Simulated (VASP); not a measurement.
A run of VASP 6.6.1:

The input INCAR:

```
SYSTEM = Si6Ge
PREC     = Accurate       ! precision mode
ENCUT    = 500            ! plane-wave cutoff, eV
EDIFF    = 1E-6           ! SCF threshold, eV
ISMEAR   = 0              ! smearing method
SIGMA    = 0.2            ! smearing width, eV
LREAL    = .FALSE.        ! projectors in reciprocal space
LASPH    = .TRUE.         ! aspherical terms in the spheres
NELM     = 120            ! most SCF steps
ALGO     = Normal         ! electronic algorithm
ISIF     = 2              ! what is computed and relaxed
LWAVE    = .FALSE.        ! write WAVECAR
LCHARG   = .FALSE.        ! write CHGCAR
GGA      = PE             ! functional
NBANDS   = 28             ! bands
GGA_COMPAT= .FALSE.
```

KPOINTS

```
regular mesh
0
G
  4 4 3
  0 0 0
```

Contents of POSCAR:

```
Si6Ge
1.0
    4.4734892678      0.0000000000      0.0000000000
   -2.2367446339      3.8741553495      0.0000000000
    0.0000000000      0.0000000000      7.5101549891
Si Ge
6 1
Direct
    0.3333333333      0.6666666667      0.3268085934
    0.3333333333      0.6666666667      0.6731914066
    0.6666666667      0.3333333333      0.6731914066
    0.6666666667      0.3333333333      0.3268085934
    0.3333333333      0.6666666667      0.0000000000
    0.6666666667      0.3333333333      0.0000000000
    0.0000000000      0.0000000000      0.0000000000
```

Potentials or basis: VASP PAW PBE potentials, release 64 (Si, Ge_d).

Command:

```sh
$ cat potpaw_PBE.64/Si/POTCAR potpaw_PBE.64/Ge_d/POTCAR > POTCAR
$ mpirun -np 1 vasp_std > vasp.out
```

Hardware: 1 thread of Intel(R) Xeon(R) Processor (Emerald Rapids), on a shared host.

Task: How long does it take, and how much memory?

Result: Run time: 26 s on 1 thread of Intel(R) Xeon(R) Processor (Emerald Rapids) (shared host), peak memory 0.24 GiB. Counts: scf iterations 14, k points 8.
